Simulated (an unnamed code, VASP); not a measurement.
# One calculation of SrTe, two programs

```
Sr Te
1.0
     0.03675    3.76158    3.76158
     3.76158    0.03675    3.76158
     3.76158    3.76158    0.03675
Sr Te
1 1
Direct
  0.00106 0.00106 0.00106
  0.24894 0.24894 0.24894
```

Change from the starting cell: shear_111 strain +1.5%.

Alike in both runs: task single point; functional r2SCAN; k mesh 6 × 6 × 6; no spin polarisation.

```csv
,VASP,unnamed code
version,VASP 6.6.1,unnamed code
potentials or method,"VASP PAW PBE potentials, release 64 (Sr_sv, Te)","plane waves, PAW"
plane-wave cutoff (eV),520,500
occupations,"gaussian, width 0.01 eV",fixed
valence electrons in the cell,16,26
```

```tsv
	VASP	unnamed code	unnamed code less VASP
gap on the k mesh at the Fermi level (eV)	3.18	3.17	-0.004
pressure (GPa)	-0.3	-0.3	-0.05
traceless stress, the component that is largest in VASP (GPa)	-0.06	-0.06	0.000
```

VASP's potentials were made for PBE, not for r2SCAN. VASP's potentials hold 16 valence electrons a cell and the unnamed code's 26, so a difference there can come from the potentials and not from the codes.

Neither program's run includes spin-orbit coupling.
